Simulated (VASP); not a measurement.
Write the native input for VASP 6.6.1 that does the following.

| Item | Value |
| --- | --- |
| Task | relaxation of cell and atoms |
| Functional | PBE |
| Potentials or basis | VASP PAW PBE potentials, release 64 (Sr_sv, Pt_sv_GW) |
| Cutoff | 570 eV |
| k mesh | 6 × 6 × 6 |
| Occupations | gaussian, width 0.1 eV |
| Spin | no spin polarisation |
| Dipole correction | no |
| Further INCAR settings | ALGO = Normal; EDIFF = 1e-07; IBRION = 2; EDIFFG = -0.04; NSW = 90; ISIF = 3 |

The structure of Sr3Pt lies in POSCAR:

```
Sr3Pt
1.0
   -2.3329128464      2.3329128464      5.2111819427
    2.3329128464     -2.3329128464      5.2111819427
    2.3329128464      2.3329128464     -5.2111819427
Sr Pt
3 1
Direct
    0.5000000000      0.5000000000      0.0000000000
    0.2500000000      0.7500000000      0.5000000000
    0.7500000000      0.2500000000      0.5000000000
    0.0000000000      0.0000000000      0.0000000000
```

The input as run:

INCAR

```
SYSTEM = Sr3Pt
ALGO = Normal
EDIFF = 1E-7
EDIFFG = -0.04
ENCUT = 570
GGA = PE
GGA_COMPAT = .FALSE.
IBRION = 2
ISIF = 3
ISMEAR = 0
LASPH = .TRUE.
LCHARG = .FALSE.
LREAL = .FALSE.
LWAVE = .FALSE.
NELM = 120
NELMIN = 4
NSW = 90
PREC = Accurate
SIGMA = 0.1
```

KPOINTS

```
k-points
0
G
  6 6 6
  0 0 0
```

Potentials or basis: VASP PAW PBE potentials, release 64 (Sr_sv, Pt_sv_GW).

Launch:

```console
$ cat potpaw_PBE.64/Sr_sv/POTCAR potpaw_PBE.64/Pt_sv_GW/POTCAR > POTCAR
$ mpirun -np 1 vasp_std > vasp.out
```

Results of the run:

```
Relaxed volume                        : 34.01 Å³/atom
Relaxed cell                          : a = 6.564 Å, b = 6.564 Å, c = 6.564 Å, α = 135.70°, β = 135.70°, γ = 64.44°
Space group after relaxing (to 0.1 Å) : I4/mmm (No. 139)
Energy gained by relaxing             : 92.2 meV/atom
Ionic steps                           : 3
Pressure after relaxing               : -0.1 GPa
Band gap on the k mesh                : zero (bands 24 and 25 overlap by 0.72 eV)
```

Caveat: the volume moved by over 15 % at a fixed basis, so the end points are rough; spin-orbit coupling is left out, which moves the levels of the heavy elements.

Run time: 5.3 min on 1 thread of AMD EPYC 9R45 96-Core Processor (Zen 5), on a shared host, peak memory 0.38 GiB.
